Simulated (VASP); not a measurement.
# Zr3H in VASP: further runs, part 2 of 2

VASP 6.6.1. The steps go on from the part before.

## Step 4: Single point, LDA

The input, INCAR:

```
SYSTEM = Zr3H
  PREC = Accurate
  ENCUT = 400
  EDIFF = 1E-6
  ISMEAR = 0
  SIGMA = 0.1
  LREAL = .FALSE.
  LASPH = .TRUE.
  NELM = 120
  ALGO = Normal
  ISIF = 2
  LWAVE = .FALSE.
  LCHARG = .FALSE.
  LDIPOL = .TRUE.
  IDIPOL = 3
  DIPOL = 0.5 0.5 0.349
  NBANDS = 26
  GGA_COMPAT = .FALSE.
  NELMDL = -8
```

The input, KPOINTS:

```
Automatic mesh
0
G
  9 9 1
  0 0 0
```

The input, POSCAR:

```
Zr3H
1.0
    3.1232946755      0.0000000000      0.0000000000
    0.0000000000      3.1232946755      0.0000000000
    0.0000000000      0.0000000000     21.1739130820
Zr H
3 1
Direct
    0.5000000000      0.5000000000      0.1889117040
    0.0000000000      0.0000000000      0.2874811557
    0.5000000000      0.5000000000      0.3860369621
    0.7500000000      0.7500000000      0.5329158119
```

On the command line:

```console
$ cat potpaw_LDA.64/Zr_sv/POTCAR potpaw_LDA.64/H/POTCAR > POTCAR
$ mpirun -np 1 vasp_std > vasp.out
```

Wall time 3.9 min (1 thread of Intel Xeon 8481C, shared host); peak memory 0.23 GiB.

Results (log left out):

```yaml
Free_energy: -27.2039 eV
Largest_force: 1.274 eV/Å
Band_gap_on_the_k_mesh: zero (an odd number of electrons rules out a gap without spin polarisation)
```

Forces in eV/Å, atoms in the order of the input:
```
Zr   0.004  0.004 -0.036
Zr  -0.004 -0.004 -0.207
Zr   0.009  0.009  1.274
H   -0.009 -0.009 -1.030
```

Levels at points of the mesh, in eV from the Fermi level:
```csv
k point,band 14,band 15,band 16,band 17,band 18,band 19,band 20,band 21,band 22,band 23
"(0.00, 0.00, 0.00)",-3.43,-3.10,-2.36,-1.85,-1.21,0.05,0.52,1.28,1.29,1.66
```

## Step 5: Single point, LDA

The input, INCAR:

```
PREC = Accurate
ENCUT = 400
EDIFF = 1E-6
ISMEAR = 0
SIGMA = 0.1
LREAL = F
LASPH = T
NELM = 120
ALGO = Normal
ISIF = 2
LWAVE = F
LCHARG = F
LDIPOL = T
IDIPOL = 3
DIPOL = 0.5 0.5 0.338
GGA = CA
NBANDS = 26
GGA_COMPAT = F
NELMDL = -8
```

The input, KPOINTS:

```
regular mesh
0
Gamma
  9 9 1
```

Edit POSCAR of step 4 so:

```diff
@@ -11,2 +11,2 @@
     0.5000000000      0.5000000000      0.3860369621
-    0.7500000000      0.7500000000      0.5329158119
+    0.8750000000      0.8750000000      0.4904106785
```

On the command line:

```console
$ cat potpaw_LDA.64/Zr_sv/POTCAR potpaw_LDA.64/H/POTCAR > POTCAR
$ mpirun -np 1 vasp_std > vasp.out
```

Wall time 3.2 min (1 thread of Intel Xeon 8481C, shared host); peak memory 0.23 GiB.

It converged, with:

```
Free energy            : -28.4340 eV
Largest force          : 2.219 eV/Å
Band gap on the k mesh : zero (an odd number of electrons rules out a gap without spin polarisation)
```

Forces on the atoms (eV/Å):
```
Zr   0.010  0.010  0.003
Zr   0.002  0.002 -0.544
Zr   0.111  0.111  2.214
H   -0.123 -0.123 -1.673
```

Levels at points of the mesh, in eV from the Fermi level:
```
           k point  band 16  band 17  band 18  band 19  band 20  band 21
(0.00, 0.00, 0.00)    -2.38    -2.05    -1.22     0.03     0.51     1.26
```

## Step 6: Single point, LDA

The input, INCAR:

```
SYSTEM = Zr3H
ALGO     = Normal         ! electronic algorithm
DIPOL    = 0.5 0.5 0.343
EDIFF    = 1E-6           ! SCF threshold, eV
ENCUT    = 400            ! plane-wave cutoff, eV
GGA_COMPAT= .FALSE.      
IDIPOL   = 3            
ISIF     = 2              ! what is computed and relaxed
ISMEAR   = 0              ! smearing method
LASPH    = .TRUE.         ! aspherical terms in the spheres
LCHARG   = .FALSE.        ! write CHGCAR
LDIPOL   = .TRUE.       
LREAL    = .FALSE.        ! projectors in reciprocal space
LWAVE    = .FALSE.        ! write WAVECAR
NBANDS   = 26             ! bands
NELM     = 120            ! most SCF steps
NELMDL   = -8           
PREC     = Accurate       ! precision mode
SIGMA    = 0.1            ! smearing width, eV
```

The input, KPOINTS:

```
k-points
0
G
  9 9 1
  0 0 0
```

Edit POSCAR of step 5 so:

```diff
@@ -11,2 +11,2 @@
     0.5000000000      0.5000000000      0.3860369621
-    0.8750000000      0.8750000000      0.4904106785
+    0.8750000000      0.8750000000      0.5093018489
```

Potentials or basis: VASP PAW LDA potentials, release 64 (Zr_sv, H).

On the command line:

```console
$ cat potpaw_LDA.64/Zr_sv/POTCAR potpaw_LDA.64/H/POTCAR > POTCAR
$ mpirun -np 1 vasp_std > vasp.out
```

OUTCAR:

```text
SYSTEM = Zr3H
   EDIFF = 1E-6
   ENCUT = 400
   ISIF = 2
   ISMEAR = 0
   LASPH = .TRUE.
   LREAL = .FALSE.
   NELM = 120
   NELMDL = -8
   PREC = Accurate

 ion  position               nearest neighbor table
   1  0.500  0.500  0.189-   2 3.04   2 3.04   2 3.04   2 3.04
   2  0.000  0.000  0.287-   3 3.04   3 3.04   3 3.04   3 3.04   1 3.04   1 3.04   1 3.04   1 3.04

   3  0.500  0.500  0.386-   2 3.04   2 3.04   2 3.04   2 3.04
   4  0.875  0.875  0.509-

  LATTYP: Found a simple tetragonal cell.
 ALAT       =     3.1232946755
 C/A-ratio  =     6.7793517045

  Lattice vectors:

 A1 = (   3.1232946755,   0.0000000000,   0.0000000000)
 A2 = (   0.0000000000,   3.1232946755,   0.0000000000)
 A3 = (   0.0000000000,   0.0000000000,  21.1739130820)

Analysis of symmetry for initial positions (statically):
=====================================================================
 Subroutine PRICEL returns:
 Original cell was already a primitive cell.

 Routine SETGRP: Setting up the symmetry group for a
 simple tetragonal supercell.

[... 177 lines left out ...]
 fundamental gap:      0.0162581764
 Fermi energy:        -0.2928739328

 k-point     1 :       0.0000    0.0000    0.0000
  band No.  band energies     occupation
      1     -49.0998      2.00000
      2     -48.8490      2.00000
      3     -48.2917      2.00000
      4     -27.4863      2.00000
      5     -27.2015      2.00000
      6     -26.9407      2.00000
[... 685 lines left out ...]
     25       3.5282      0.00000
     26       3.8582      0.00000

 [... further k-points ...]

------------------------ aborting loop because EDIFF is reached ----------------------------------------

 vacuum level on the upper side and lower side of the slab       (xc-potential included)         0.840        -1.171

  FORCE on cell =-STRESS in cart. coord.  units (eV):
  Direction    XX          YY          ZZ          XY          YZ          ZX
  --------------------------------------------------------------------------------------
  -------------------------------------------------------------------------------------
  Total       -2.0775313     -2.0775313     -2.9729462     -0.0202971     -0.1763520     -0.1763520
  in kB      -16.1150299    -16.1150299    -23.0605989     -0.1574413     -1.3679300     -1.3679300
  external PRESSURE =     -18.4302196 kB  Pullay stress =       0.0000000 kB

 VOLUME and BASIS-vectors are now :
 -----------------------------------------------------------------------------
  energy-cutoff  :      400.00
  volume of cell :      206.55
      direct lattice vectors                 reciprocal lattice vectors
     3.123294675  0.000000000  0.000000000     0.320174721  0.000000000  0.000000000
     0.000000000  3.123294675  0.000000000     0.000000000  0.320174721  0.000000000
     0.000000000  0.000000000 21.173913082     0.000000000  0.000000000  0.047227926

 POSITION                                       TOTAL-FORCE (eV/Angst)
 -----------------------------------------------------------------------------------
      1.56165      1.56165      4.00000         0.004636      0.004636     -0.015262
      0.00000      0.00000      6.08710        -0.002033     -0.002033     -0.418065
      1.56165      1.56165      8.17391         0.059133      0.059133      1.874614
      2.73288      2.73288     10.78391        -0.061736     -0.061736     -1.441286
 -----------------------------------------------------------------------------------
    total drift:                               -0.000005     -0.000005     -0.000195

  FREE ENERGIE OF THE ION-ELECTRON SYSTEM (eV)
  ---------------------------------------------------
  free  energy   TOTEN  =       -27.8039888513 eV

  energy  without entropy=      -27.7709275176  energy(sigma->0) =      -27.78745818

 vacuum level on the upper side and lower side of the slab         5.720         3.610
```

OSZICAR:

```text
N       E                     dE             d eps       ncg     rms          rms(c)
DAV:   1     0.262242461746E+03    0.26224E+03   -0.17377E+04  1692   0.996E+02
DAV:   2    -0.280999163916E+01   -0.26505E+03   -0.25952E+03  1600   0.316E+02
DAV:   3    -0.294151675347E+02   -0.26605E+02   -0.26303E+02  2418   0.619E+01
DAV:   4    -0.308828597618E+02   -0.14677E+01   -0.14592E+01  1852   0.178E+01
[... 20 lines left out ...]
DAV:  25    -0.278039797194E+02   -0.12954E-04   -0.25553E-06  1270   0.478E-03    0.906E-04
DAV:  26    -0.278039850519E+02   -0.53325E-05   -0.54906E-07   996   0.214E-03    0.829E-04
DAV:  27    -0.278039870158E+02   -0.19640E-05   -0.12335E-07   864   0.120E-03    0.423E-04
DAV:  28    -0.278039881606E+02   -0.11448E-05   -0.61486E-08   798   0.947E-04    0.221E-04
DAV:  29    -0.278039888513E+02   -0.69073E-06   -0.32057E-08   782   0.652E-04
   1 F= -.27803989E+02 E0= -.27787458E+02  d E =-.330613E-01
```

Wall time 2.8 min (1 thread of Intel Xeon 8481C, shared host); peak memory 0.24 GiB.

Results:

```
Free energy            : -27.8040 eV
Largest force          : 1.876 eV/Å
Band gap on the k mesh : zero (an odd number of electrons rules out a gap without spin polarisation)
```

Forces in eV/Å, atoms in the order of the input:
```
Zr   0.005  0.005 -0.015
Zr  -0.002 -0.002 -0.418
Zr   0.059  0.059  1.875
H   -0.062 -0.062 -1.441
```

## Step 7: The runs side by side

| cell | gap on the mesh (eV) | largest force (eV/Å) |
| --- | --- | --- |
| as given, atomic positions A | none | 0.57 |
| as given, atomic positions B | none | 1.83 |
| as given, atomic positions C | none | 1.27 |
| as given, atomic positions D | none | 2.22 |
| as given, atomic positions E | none | 1.88 |

Alike in all rows: task single point; level LDA; potentials or basis VASP PAW LDA potentials, release 64 (Zr_sv, H); no spin polarisation; k mesh 9 × 9 × 1; cutoff (eV) 400; smearing gaussian 0.1 eV.

Absolute energies hang on the potentials; compare differences alone.

The gap in the log of VASP goes by the Fermi energy; the results here count the filled bands.